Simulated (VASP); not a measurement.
# TiAl2 (Cmmm) in VASP: further runs

Runs on TiAl2. Level: r2SCAN. Tasks: single point.

Program: VASP 6.6.1. These are calculated values, not measurements. Logs are shortened: lines on timing, memory, paths and dates and some standing lists are left out, and cuts for length are marked.

### 1 The cell of the first run

It takes space group Cmmm (No. 65, orthorhombic). The conventional cell has a = 3.959 Å, b = 12.094 Å, c = 4.032 Å, α = 90.00°, β = 90.00°, γ = 90.00°. Within 3.7 Å of Ti (site symmetry m2m) lie 10 Al at 2.68 to 2.92 Å and 3 Ti at 3.14 to 3.60 Å. Al (site symmetry mmm) has 4 Ti at 2.68 Å and 8 Al at 2.83 to 2.93 Å within 3.5 Å. Within 3.5 Å of Al (site symmetry m2m) lie 6 Al at 2.67 to 2.93 Å and 6 Ti at 2.84 to 2.92 Å. Al (site symmetry mmm) has 4 Ti at 2.70 Å and 8 Al at 2.83 to 2.91 Å within 3.6 Å.

### 2 Single point, r2SCAN

File POSCAR:

```
TiAl2
1.0
    1.9795500000     -6.0472000000      0.0000000000
    1.9795500000      6.0472000000      0.0000000000
    0.0000000000      0.0000000000      4.0315000000
Ti Al
2 4
Direct
    0.6490000000      0.3510000000      0.0000000000
    0.3510000000      0.6490000000      0.0000000000
    0.0000000000      0.0000000000      0.0000000000
    0.8240000000      0.1760000000      0.5000000000
    0.1760000000      0.8240000000      0.5000000000
    0.5000000000      0.5000000000      0.5000000000
```

File INCAR.step1:

```
SYSTEM = TiAl2
ALGO = Normal
EDIFF = 1E-4
ENCUT = 520
GGA = PE
ISMEAR = 1
LASPH = .TRUE.
LCHARG = .FALSE.
LREAL = .FALSE.
LWAVE = .TRUE.
NBANDS = 27
NELM = 60
PREC = Accurate
SIGMA = 0.1
```

File INCAR.step2:

```
SYSTEM = TiAl2
ALGO = Normal
EDIFF = 1E-6
ENCUT = 520
ISIF = 2
ISMEAR = 1
ISTART = 1
LASPH = .TRUE.
LCHARG = .FALSE.
LMIXTAU = .TRUE.
LREAL = .FALSE.
LWAVE = .FALSE.
METAGGA = R2SCAN
NBANDS = 27
NELM = 60
PREC = Accurate
SIGMA = 0.1
```

File KPOINTS:

```
k-points
0
G
  10 10 10
  0 0 0
```

Potentials or basis: VASP PAW PBE potentials, release 64 (Ti_sv, Al).

Started as:

```sh
$ cat potpaw_PBE.64/Ti_sv/POTCAR potpaw_PBE.64/Al/POTCAR > POTCAR
$ cp INCAR.step1 INCAR
$ mpirun -np 1 vasp_std > vasp.out
$ cp INCAR.step2 INCAR
$ mpirun -np 1 vasp_std > vasp.out
```

OUTCAR:

```text
SYSTEM = TiAl2
   EDIFF = 1E-6
   ENCUT = 520
   ISIF = 2
   ISMEAR = 1
   ISTART = 1
   LASPH = .TRUE.
   LREAL = .FALSE.
   METAGGA = R2SCAN
   NELM = 60
   PREC = Accurate

 ion  position               nearest neighbor table
   1  0.649  0.351  0.000-   3 2.68   3 2.68   6 2.70   6 2.70   5 2.84   5 2.84   5 2.84   5 2.84
                             4 2.92   4 2.92
   2  0.351  0.649  0.000-   3 2.68   3 2.68   6 2.70   6 2.70   4 2.84   4 2.84   4 2.84   4 2.84
                             5 2.92   5 2.92
   3  0.000  0.000  0.000-   1 2.68   2 2.68   1 2.68   2 2.68   6 2.83   6 2.83   6 2.83   6 2.83
                             4 2.93   4 2.93   5 2.93   5 2.93
   4  0.824  0.176  0.500-   5 2.67   5 2.67   2 2.84   2 2.84   2 2.84   2 2.84   6 2.91   6 2.91
                             1 2.92   1 2.92   3 2.93   3 2.93
   5  0.176  0.824  0.500-   4 2.67   4 2.67   1 2.84   1 2.84   1 2.84   1 2.84   6 2.91   6 2.91
                             2 2.92   2 2.92   3 2.93   3 2.93
   6  0.500  0.500  0.500-   1 2.70   2 2.70   1 2.70   2 2.70   3 2.83   3 2.83   3 2.83   3 2.83
                             5 2.91   4 2.91   5 2.91   4 2.91

  LATTYP: Found a base centered orthorhombic cell.
 ALAT       =     3.9591000000
 B/A-ratio  =     3.0548356950
 C/A-ratio  =     1.0182869844

  Lattice vectors:

 A1 = (   1.9795500000,  -6.0472000000,   0.0000000000)
 A2 = (   1.9795500000,   6.0472000000,   0.0000000000)
 A3 = (   0.0000000000,   0.0000000000,   4.0315000000)

Analysis of symmetry for initial positions (statically):
=====================================================================
 Subroutine PRICEL returns:
 Original cell was already a primitive cell.

 Routine SETGRP: Setting up the symmetry group for a
 base centered orthorhombic supercell.

 Subroutine GETGRP returns: Found  8 space group operations
 (whereof  8 operations were pure point group operations)
 out of a pool of  8 trial point group operations.

The static configuration has the point symmetry D_2h.

Analysis of symmetry for dynamics (positions and initial velocities):
=====================================================================
 Subroutine PRICEL returns:
 Original cell was already a primitive cell.

 Routine SETGRP: Setting up the symmetry group for a
 base centered orthorhombic supercell.

 Subroutine GETGRP returns: Found  8 space group operations
 (whereof  8 operations were pure point group operations)
 out of a pool of  8 trial point group operations.

The dynamic configuration has the point symmetry D_2h.

 Subroutine INISYM returns: Found  8 space group operations
 (whereof  8 operations are pure point group operations),
 and found     1 'primitive' translations

----------------------------------------------------------------------------------------

                                     Primitive cell

  volume of cell :      96.5200

  direct lattice vectors                    reciprocal lattice vectors
     1.979550000 -6.047200000  0.000000000     0.252582658 -0.082682895  0.000000000
     1.979550000  6.047200000  0.000000000     0.252582658  0.082682895  0.000000000
     0.000000000  0.000000000  4.031500000     0.000000000  0.000000000  0.248046633

  length of vectors
     6.362958906  6.362958906  4.031500000     0.265771443  0.265771443  0.248046633

  position of ions in fractional coordinates (direct lattice)
     0.649000000  0.351000000  0.000000000
     0.351000000  0.649000000  0.000000000
     0.000000000  0.000000000  0.000000000
     0.824000000  0.176000000  0.500000000
     0.176000000  0.824000000  0.500000000
     0.500000000  0.500000000  0.500000000

  ion indices of the primitive-cell ions
   primitive index   ion index
                 1           1
                 2           2
                 3           3
                 4           4
                 5           5
                 6           6

----------------------------------------------------------------------------------------

 KPOINTS: k-points

Automatic generation of k-mesh.
 Grid dimensions read from file:
 generate k-points for:   10   10   10

 Generating k-lattice:

  Cartesian coordinates                     Fractional coordinates (reciprocal lattice)
     0.025258266 -0.008268289  0.000000000     0.100000000  0.000000000  0.000000000
     0.025258266  0.008268289  0.000000000     0.000000000  0.100000000  0.000000000
     0.000000000  0.000000000  0.024804663     0.000000000  0.000000000  0.100000000

  Length of vectors
     0.026577144  0.026577144  0.024804663

  Shift w.r.t. Gamma in fractional coordinates (k-lattice)
     0.000000000  0.000000000  0.000000000

 Subroutine IBZKPT returns following result:
 ===========================================

 Found    186 irreducible k-points:

 Following reciprocal coordinates:
            Coordinates               Weight
  0.000000  0.000000  0.000000      1.000000
  0.100000  0.000000  0.000000      4.000000
  0.200000  0.000000  0.000000      4.000000
  0.300000  0.000000  0.000000      4.000000
  0.400000  0.000000  0.000000      4.000000
  0.500000  0.000000  0.000000      2.000000
[... 16 lines left out ...]
  0.300000  0.300000  0.000000      2.000000
  0.400000  0.300000  0.000000      4.000000
 [... further k-points ...]
   k-points           NKPTS =    186   k-points in BZ     NKDIM =    186   number of bands    NBANDS=     27
   number of dos      NEDOS =    301   number of ions     NIONS =      6
   total plane-waves  NPLWV =  69120
   dimension x,y,z NGX =    48 NGY =   48 NGZ =   30
   dimension x,y,z NGXF=    96 NGYF=   96 NGZF=   60
   ions per type =               2   4
   NGX,Y,Z   is equivalent  to a cutoff of  12.54, 12.54, 12.37 a.u.
   NGXF,Y,Z  is equivalent  to a cutoff of  25.08, 25.08, 24.74 a.u.
 SYSTEM =  TiAl2
   PREC   = accura    normal or accurate (medium, high low for compatibility)
   ISTART =      1    job   : 0-new  1-cont  2-samecut
   ICHARG =      0    charge: 1-file 2-atom 10-const
   ISPIN  =      1    spin polarized calculation?
   LNONCOLLINEAR =      F non collinear calculations
   LSORBIT =      F    spin-orbit coupling
   LASPH  =      T    aspherical Exc in radial PAW
   ENCUT  =  520.0 eV  38.22 Ry    6.18 a.u.  11.83 11.83  7.50*2*pi/ulx,y,z
   NELM   =     60;   NELMIN=  2; NELMDL=  0     # of ELM steps
   EDIFF  = 0.1E-05   stopping-criterion for ELM
   LREAL  =      F    real-space projection
[... 7 lines left out ...]
   TEBEG  =    0.0;   TEEND  =   0.0 temperature during run
   PSTRESS=    0.0 pullay stress
   NELECT =      36.0000    total number of electrons
   NUPDOWN=      -1.0000    fix difference up-down
   EMIN   =  10.00;   EMAX   =-10.00  energy-range for DOS
   EFERMI =   0.00;   METHOD = LEGACY
   ISMEAR =     1;   SIGMA  =   0.10  broadening in eV -4-tet -1-fermi 0-gaus
   EFERMI_NEDOS =   21; number of points for ismear=-14 and -15
   IALGO  =     38    algorithm
   IMIX   =      4    mixing-type and parameters
     AMIX     =   0.40;   BMIX     =  1.00
     AMIX_MAG =   1.60;   BMIX_MAG =  1.00
  volume/ion in A,a.u.               =      16.09       108.56
  Fermi-wavevector in a.u.,A,eV,Ry     =   1.178428  2.226907 18.894320  1.388693
  Thomas-Fermi vector in A             =   2.314757
   LORBIT       =      0    0 simple, 1 ext, 2 COOP (PROOUT), +10 PAW based schemes
   METAGGA = R2SCAN    functional components
   LHFCALC =     F    Hartree Fock is set to
   AEXX    =    0.0000 exact exchange contribution
   IVDW    =     0    specifies the selected vdW correction
   LEPSILON=     F    determine dielectric tensor
   LRPA    =     F    only Hartree local field effects (RPA)
 non-spin polarized calculation
 Methfessel and Paxton  Order N= 1 SIGMA  =   0.10
  energy-cutoff  :      520.00
  volume of cell :       96.52
 maximum number of plane-waves:      2638
   NGX = 23   NGY = 23   NGZ = 15

 number of electron      36.0000003 magnetization

 Free energy of the ion-electron system (eV)
  ---------------------------------------------------
  ext. energy  EPLUGINS =         0.00000000
  ---------------------------------------------------
  free energy    TOTEN  =       -55.57461767 eV

  energy without entropy =      -55.57523455  energy(sigma->0) =      -55.57482329

 E-fermi :   8.3474     XC(G=0): -11.5672

 val. band max:        8.3451903896   @ k =   0.1000   0.0000   0.2000
 cond. band min:       8.3530223366   @ k =  -0.4000   0.2000   0.0000
 fundamental gap:      0.0078319470
 Fermi energy:         8.3473817585

 k-point     1 :       0.0000    0.0000    0.0000
  band No.  band energies     occupation
      1     -50.7527      2.00000
      2     -50.7344      2.00000
      3     -26.0604      2.00000
      4     -26.0376      2.00000
      5     -26.0060      2.00000
      6     -25.9978      2.00000
[... 19 lines left out ...]
     26      12.2147      0.00000
     27      12.4112      0.00000

 k-point     2 :       0.1000    0.0000    0.0000
  band No.  band energies     occupation
      1     -50.7522      2.00000
      2     -50.7347      2.00000
      3     -26.0597      2.00000
      4     -26.0380      2.00000
      5     -26.0063      2.00000
      6     -26.0000      2.00000
[... 19 lines left out ...]
     26      12.3268      0.00000
     27      12.8166      0.00000

 k-point     3 :       0.2000    0.0000    0.0000
  band No.  band energies     occupation
      1     -50.7507      2.00000
      2     -50.7358      2.00000
      3     -26.0578      2.00000
      4     -26.0392      2.00000
      5     -26.0087      2.00000
      6     -26.0051      2.00000
[... 19 lines left out ...]
     26      12.6440      0.00000
     27      13.4047      0.00000

 k-point     4 :       0.3000    0.0000    0.0000
  band No.  band energies     occupation
      1     -50.7484      2.00000
      2     -50.7376      2.00000
      3     -26.0548      2.00000
      4     -26.0412      2.00000
      5     -26.0146      2.00000
      6     -26.0100      2.00000
[... 19 lines left out ...]
     26      12.2887      0.00000
     27      12.7564      0.00000

 k-point     5 :       0.4000    0.0000    0.0000
  band No.  band energies     occupation
      1     -50.7457      2.00000
      2     -50.7398      2.00000
      3     -26.0514      2.00000
      4     -26.0439      2.00000
      5     -26.0197      2.00000
      6     -26.0147      2.00000
[... 19 lines left out ...]
     26      11.8813      0.00000
     27      12.3483      0.00000

 k-point     6 :       0.5000    0.0000    0.0000
  band No.  band energies     occupation
      1     -50.7435      2.00000
      2     -50.7419      2.00000
      3     -26.0488      2.00000
      4     -26.0463      2.00000
      5     -26.0216      2.00000
      6     -26.0168      2.00000
[... 444 lines left out ...]
      1     -50.7514      2.00000
      2     -50.7355      2.00000
      3     -26.0586      2.00000
      4     -26.0392      2.00000
      5     -26.0021      2.00000
      6     -25.9947      2.00000
[... 19 lines left out ...]
     26      11.8857      0.00000
     27      12.7667      0.00000

 k-point    22 :      -0.2000    0.2000    0.0000
  band No.  band energies     occupation
      1     -50.7521      2.00000
      2     -50.7349      2.00000
      3     -26.0596      2.00000
      4     -26.0384      2.00000
      5     -25.9987      2.00000
      6     -25.9977      2.00000
[... 19 lines left out ...]
     26      11.8035      0.00000
     27      12.5189      0.00000

 k-point    23 :       0.3000    0.3000    0.0000
  band No.  band energies     occupation
      1     -50.7445      2.00000
      2     -50.7410      2.00000
      3     -26.0495      2.00000
      4     -26.0458      2.00000
      5     -26.0234      2.00000
      6     -26.0081      2.00000
[... 19 lines left out ...]
     26      11.6562      0.00000
     27      12.3200      0.00000

 k-point    24 :       0.4000    0.3000    0.0000
  band No.  band energies     occupation
      1     -50.7471      2.00000
      2     -50.7389      2.00000
      3     -26.0528      2.00000
      4     -26.0433      2.00000
      5     -26.0181      2.00000
      6     -25.9993      2.00000
[... 19 lines left out ...]
     26      11.6706      0.00000
     27      11.7728      0.00000

 [... further k-points ...]

------------------------ aborting loop because EDIFF is reached ----------------------------------------

  FORCE on cell =-STRESS in cart. coord.  units (eV):
  Direction    XX          YY          ZZ          XY          YZ          ZX
  --------------------------------------------------------------------------------------
  -------------------------------------------------------------------------------------
  Total       -1.2644379     -0.1071888     -1.9567403      0.0000000      0.0000000      0.0000000
  in kB      -20.9889447     -1.7792727    -32.4807695      0.0000000      0.0000000      0.0000000
  external PRESSURE =     -18.4163290 kB  Pullay stress =       0.0000000 kB

 VOLUME and BASIS-vectors are now :
 -----------------------------------------------------------------------------
  energy-cutoff  :      520.00
  volume of cell :       96.52
      direct lattice vectors                 reciprocal lattice vectors
     1.979550000 -6.047200000  0.000000000     0.252582658 -0.082682895  0.000000000
     1.979550000  6.047200000  0.000000000     0.252582658  0.082682895  0.000000000
     0.000000000  0.000000000  4.031500000     0.000000000  0.000000000  0.248046633

 POSITION                                       TOTAL-FORCE (eV/Angst)
 -----------------------------------------------------------------------------------
      1.97955     -1.80207      0.00000        -0.000000     -0.967781     -0.000000
      1.97955      1.80207      0.00000        -0.000000      0.967781      0.000000
      0.00000      0.00000      0.00000         0.000000      0.000000      0.000000
      1.97955     -3.91859      2.01575        -0.000000     -0.236842      0.000000
      1.97955      3.91859      2.01575        -0.000000      0.236842     -0.000000
      1.97955      0.00000      2.01575        -0.000000     -0.000000      0.000000
 -----------------------------------------------------------------------------------
    total drift:                                0.000000     -0.000000      0.000000

  FREE ENERGIE OF THE ION-ELECTRON SYSTEM (eV)
  ---------------------------------------------------
  free  energy   TOTEN  =       -55.5746176687 eV

  energy  without entropy=      -55.5752345461  energy(sigma->0) =      -55.57482329
```

It took 16 min on 1 thread of Intel Xeon 6975P-C (Granite Rapids), shared host; peak memory 0.56 GiB.

What came out:

```yaml
Free_energy: -55.5746 eV
Pressure: -1.8 GPa
Largest_force: 0.968 eV/Å
Band_gap_on_the_k_mesh: zero (bands 18 and 19 overlap by 1.24 eV)
```

Forces in eV/Å, atoms in the order of the input:
```
Ti   0.000 -0.968  0.000
Ti   0.000  0.968  0.000
Al   0.000  0.000  0.000
Al   0.000 -0.237  0.000
Al   0.000  0.237  0.000
Al   0.000  0.000  0.000
```

Levels at points of the mesh, in eV from the Fermi level:
```csv
k point,band 15,band 16,band 17,band 18,band 19,band 20,band 21,band 22
"(0.00, 0.00, 0.00)",-1.70,-0.81,-0.63,-0.63,0.53,0.78,0.95,0.96
"(0.50, 0.00, 0.00)",-1.70,-1.26,-1.01,-0.43,0.88,1.39,1.63,1.69
"(0.50, 0.50, 0.00)",-1.93,-1.36,-0.77,-0.68,0.33,1.21,1.29,1.37
"(0.00, 0.00, 0.50)",-1.53,-0.96,-0.49,0.19,0.34,1.17,1.20,1.52
"(0.50, 0.00, 0.50)",-2.62,-1.97,-1.35,-1.30,-0.55,1.38,1.44,1.45
"(0.50, 0.50, 0.50)",-1.98,-0.99,0.06,0.47,0.86,1.35,1.52,1.68
```

Caveat: the PAW data sets were made with another functional, which shifts forces and pressure a little.

### 3 Single point, r2SCAN

POSCAR is that of step 2.

File INCAR.step1:

```
PREC = Accurate
ENCUT = 520
ISMEAR = 0
SIGMA = 0.1
LREAL = F
LASPH = T
NELM = 60
NBANDS = 27
GGA = PE
ALGO = Normal
EDIFF = 1E-4
LWAVE = T
LCHARG = F
```

File INCAR.step2:

```
PREC = Accurate
ENCUT = 520
EDIFF = 1E-7
ISMEAR = 0
SIGMA = 0.1
LREAL = F
LASPH = T
NELM = 60
ALGO = Normal
ISIF = 2
LWAVE = F
LCHARG = F
METAGGA = R2SCAN
LMIXTAU = T
NBANDS = 27
ISTART = 1
```

File KPOINTS:

```
Automatic mesh
0
Gamma
  8 8 8
  0.5 0.5 0.5
```

Potentials or basis: VASP PAW PBE potentials, release 64 (Ti_sv, Al).

Started as:

```sh
$ cat potpaw_PBE.64/Ti_sv/POTCAR potpaw_PBE.64/Al/POTCAR > POTCAR
$ cp INCAR.step1 INCAR
$ mpirun -np 1 vasp_std > vasp.out
$ cp INCAR.step2 INCAR
$ mpirun -np 1 vasp_std > vasp.out
```

Run time: 7.6 min. Hardware: 1 thread of Intel Xeon 6975P-C (Granite Rapids), shared host; peak memory 0.38 GiB.

Results (log left out):

```
Free energy            : -55.5785 eV
Pressure               : -1.8 GPa
Largest force          : 0.987 eV/Å
Band gap on the k mesh : zero (bands 18 and 19 overlap by 1.03 eV)
```

Forces on the atoms (eV/Å):
```
Ti   0.000 -0.987  0.000
Ti   0.000  0.987  0.000
Al   0.000  0.000  0.000
Al   0.000 -0.239  0.000
Al   0.000  0.239  0.000
Al   0.000  0.000  0.000
```

Stress tensor (GPa, compression positive):
```
-2.10  0.00  0.00
 0.00 -0.27  0.00
 0.00  0.00 -3.13
```

Levels at points of the mesh, in eV from the Fermi level:
| k point | band 14 | band 15 | band 16 | band 17 | band 18 | band 19 | band 20 | band 21 | band 22 | band 23 |
| --- | --- | --- | --- | --- | --- | --- | --- | --- | --- | --- |
| (0.06, 0.06, 0.06) | -2.38 | -1.49 | -0.89 | -0.59 | -0.02 | 0.12 | 0.94 | 1.12 | 1.13 | 1.90 |

Caveat: the PAW data sets were made with another functional, which shifts forces and pressure a little.
